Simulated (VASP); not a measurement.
# LaSi15C15 (a cell with a defect): single point with HSE06

The system is LaSi15C15 (a cell with a defect).

```
Si La C
1.0
    -4.37971    4.37971   -4.37971
     4.37971    4.37971    4.37971
     4.37971   -4.37971   -4.37971
Si La C
15 1 15
Direct
  0.99608 0.98163 0.73763
  0.00183 0.24939 0.51270
  0.00183 0.51190 0.25020
  0.99604 0.73683 0.98242
  0.25441 0.00222 0.50838
  0.25440 0.50757 0.00304
  0.25172 0.74691 0.74772
  0.50530 0.00193 0.25130
  0.50530 0.25049 0.00273
  0.50213 0.49928 0.75638
  0.50214 0.75557 0.50009
  0.72711 0.99258 0.99341
  0.75109 0.25000 0.75188
  0.74942 0.49366 0.49447
  0.75108 0.75107 0.25081
  0.18586 0.20459 0.20535
  0.00007 0.24520 0.76275
  0.00361 0.49989 0.50069
  0.00007 0.76195 0.24600
  0.25410 0.99488 0.75314
  0.25276 0.25108 0.54347
  0.25277 0.54271 0.25191
  0.25408 0.75234 0.99569
  0.50494 0.00651 0.50394
  0.52600 0.24739 0.24819
  0.50494 0.50314 0.00731
  0.49543 0.74292 0.74373
  0.75432 0.99950 0.25495
  0.75434 0.25412 0.00031
  0.74686 0.49421 0.74410
  0.74687 0.74330 0.49504
```

- Program: VASP 6.6.1
- Task: single point
- Functional: HSE06
- Potentials or basis: VASP PAW PBE potentials, release 64 (Si, La, C)
- Cutoff: 520 eV
- k mesh: 1 × 1 × 1, shifted
- Occupations: fermi-dirac, width 0.01 eV
- Spin: collinear spin
- Fixed moment: 1 μB
- Dipole correction: no
- Grid for exact exchange (PRECFOCK): Fast
- Further INCAR settings: LREAL = Auto; ALGO = Normal; EDIFF = 1e-06; NBANDS = 90
- Share of exact exchange: 0.25
- Screening parameter: 0.2079 1/Å

| Item | Value |
| --- | --- |
| Pressure | 4.2 GPa |
| Largest force | 0.269 eV/Å |
| Net moment | 1.00 μB per cell |
| Site moments | Si +0.02, +0.00, +0.01, +0.17 (each value once); La +0.10; C -0.00, +0.00, +0.03, +0.02, +0.01 (each value once) μB |
| Valence electrons inside the program's atomic spheres | Si 1.68, 1.69, 1.71, 1.74, 1.70, 1.72, 1.73 (each value once); La 9.04; C 2.51, 2.52, 2.55, 2.61, 2.60, 2.56, 2.54 (each value once) |

Forces on the atoms (eV/Å):
```
Si  -0.259  0.031  0.063
Si  -0.030  0.015 -0.087
Si  -0.029  0.086 -0.013
Si  -0.259 -0.063 -0.032
Si   0.108  0.039 -0.011
Si   0.107  0.017 -0.037
Si   0.014 -0.021  0.019
Si   0.023  0.058 -0.019
Si   0.021  0.024 -0.058
Si  -0.028 -0.115  0.038
Si  -0.027 -0.038  0.113
Si   0.108 -0.132  0.133
Si   0.002 -0.040  0.014
Si  -0.066 -0.031  0.031
Si   0.002 -0.010  0.040
La   0.173  0.052 -0.056
C    0.052 -0.030  0.007
C    0.063  0.016 -0.015
C    0.055 -0.004  0.033
C   -0.017 -0.023  0.007
C   -0.018 -0.016 -0.005
C   -0.021 -0.003  0.016
C   -0.015 -0.008  0.027
C   -0.001  0.010 -0.041
C   -0.082  0.051 -0.054
C    0.003  0.040 -0.011
C    0.075  0.035 -0.035
C   -0.022 -0.027  0.012
C   -0.021 -0.018  0.021
C    0.043  0.044 -0.060
C    0.043  0.059 -0.039
```

Stress tensor (GPa, compression positive):
```
 6.42  0.20 -0.20
 0.20  3.10 -1.65
-0.20 -1.65  3.10
```

Run time: 45 min on 1 thread of Intel Xeon 8259CL, with other jobs on the host, peak memory 0.74 GiB.

Caveat: the k points lie up to 1.01 Å⁻¹ apart, too coarse for converged energies, forces and pressures; the PAW data sets were made with another functional, which shifts forces and pressure a little; the total moment is fixed, so each spin has its own Fermi level and the state may be an excited one.
